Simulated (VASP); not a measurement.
Write the native input for VASP 6.6.1 that does the following.

```yaml
Task: electric field gradients
Functional: PBEsol
Potentials_or_basis: VASP PAW PBE potentials, release 64 (Hf_pv, B)
Cutoff: 420 eV
k_mesh: 13 × 13 × 11
Occupations: fermi-dirac, width 0.05 eV
Spin: no spin polarisation
Dipole_correction: no
Further_INCAR_settings: ALGO = Normal; EDIFF = 1e-08; NBANDS = 15
```

The structure of HfB2 lies in POSCAR:

```
HfB2
1.0
    3.1400001005      0.0000000000      0.0000000000
   -1.5700000503      2.7193198549      0.0000000000
    0.0000000000      0.0000000000      3.5148000000
Hf B
1 2
Direct
    0.0000000000      0.0000000000      0.0000000000
    0.3333333333      0.6666666667      0.5000000000
    0.6666666667      0.3333333333      0.5000000000
```

This cell differs from its parent crystal: zz strain of +1 %.

The input as run:

INCAR

```
SYSTEM = HfB2
  PREC = Accurate
  ENCUT = 420
  EDIFF = 1E-8
  ISMEAR = -1
  SIGMA = 0.05
  LREAL = .FALSE.
  LASPH = .TRUE.
  NELM = 120
  ALGO = Normal
  ISIF = 2
  LWAVE = .FALSE.
  LCHARG = .FALSE.
  GGA = PS
  LEFG = .TRUE.
  NBANDS = 15
  GGA_COMPAT = .FALSE.
```

KPOINTS

```
Automatic mesh
0
G
  13 13 11
  0 0 0
```

Potentials or basis: VASP PAW PBE potentials, release 64 (Hf_pv, B).

The run is started by

```console
$ cat potpaw_PBE.64/Hf_pv/POTCAR potpaw_PBE.64/B/POTCAR > POTCAR
$ mpirun -np 1 vasp_std > vasp.out
```

Results of the run:

```yaml
Pressure: -6.7 GPa
Band_gap_on_the_k_mesh: zero (bands 8 and 9 overlap by 1.09 eV)
Largest_electric_field_gradient_by_atom: Hf +82.5; B +2.2 V/Å²
```

Caveat: the cell differs from its parent crystal (zz strain of +1 %); the cell stands under tension; without QUAD_EFG the Cq values of the log hold for a quadrupole moment of 1 mb, not for the nuclei; the PAW data sets were made with another functional, which shifts forces and pressure a little; spin-orbit coupling is left out, which moves the levels of the heavy elements.

Wall time 59 s on 1 thread of Intel Xeon 8481C, on a shared host, peak memory 0.17 GiB.
